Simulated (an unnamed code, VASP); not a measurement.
# MgSe in VASP and in the unnamed code

The input INCAR:

```
  ALGO = Normal
  EDIFF = 1E-8
  ENCUT = 520
  GGA = PE
  GGA_COMPAT = False
  ISIF = 2
  ISMEAR = -1
  LASPH = True
  LCHARG = False
  LEFG = True
  LREAL = False
  LWAVE = False
  NBANDS = 16
  NELM = 120
  PREC = Accurate
  SIGMA = 0.01
```

KPOINTS

```
k-points
0
Gamma
  7 7 4
```

POSCAR

```
MgSe
1.0
    4.1352906406      0.0000000000      0.0000000000
   -2.0676453203      3.5812667468      0.0000000000
    0.0000000000      0.0000000000      6.6775620933
Mg Se
2 2
Direct
    0.6666666667      0.3333333333      0.4983122400
    0.3333333333      0.6666666667      0.9983122400
    0.6666666667      0.3333333333      0.8766877600
    0.3333333333      0.6666666667      0.3766877600
```

Input for the unnamed code:

```yaml
crystal:
  lattice:
    - [4.1352906406, 0.0, 0.0]
    - [-2.0676453203, 3.5812667468, 0.0]
    - [0.0, 0.0, 6.6775620933]
  atoms:
    - { symbol: Mg, position: [0.6666666667, 0.3333333333, 0.49831224] }
    - { symbol: Mg, position: [0.3333333333, 0.6666666667, 0.99831224] }
    - { symbol: Se, position: [0.6666666667, 0.3333333333, 0.87668776] }
    - { symbol: Se, position: [0.3333333333, 0.6666666667, 0.37668776] }
kpoints:
  mp_grid: { grid: [7, 7, 4] }
scf:
  occupations: { method: fermi_dirac, width: 0.01 }
hamiltonian:
  xc: pbe
  pseudopotentials: { kind: all_electron, datasets: crystal }
output:
  forces: true
  stress: true
  eigenvalues: true
  efg: { contact_densities: true }
```

Change from the starting cell: volume scaled by 0.94, crystal datasets.

Alike in both runs: task electric field gradients; functional PBE; k mesh 7 × 7 × 4; occupations fermi-dirac, width 0.01 eV; no spin polarisation.

|  | VASP | unnamed code |
| --- | --- | --- |
| version | VASP 6.6.1 | unnamed code |
| potentials or method | VASP PAW PBE potentials, release 64 (Mg, Se), cutoff 520 eV | all-electron PAW with datasets made for the crystal, scalar-relativistic |

```tsv
	VASP	unnamed code	unnamed code less VASP
gap on the k mesh at the Fermi level (eV)	2.94	2.94	+0.002
pressure (GPa)	4.6	4.6	+0.03
traceless stress, the component that is largest in VASP (GPa)	-0.06	-0.06	-0.004
rms of the force components (eV/Å)	0.010	0.010	0.0000
size of Vzz on the site where it differs most (V/Å²)	0.4	0.5	+0.07
```

Atom by atom the forces differ by 0.000 eV/Å (rms over components). The unnamed code ran all-electron here, and VASP with PAW potentials.

How long it took:

|  | VASP | unnamed code |
| --- | --- | --- |
| wall time | not given | 7.7 s |
| run on | 1 core | 1 thread |
| processor | Intel Xeon 6975P-C (Granite Rapids) | Arm Neoverse V2 |
| launch command | `mpirun -np 1 vasp_std > vasp.out` | `dft run input.yaml --threads 1 --pin off --max-ram 6144MiB --backend cpu --events-out ev --progress --plain --runs-dir out` |

Each time is that of a single run on a host shared with other jobs, which can slow it. A time includes anything else that the run computed. The unnamed code was a development build. These times show the scale of the cost.
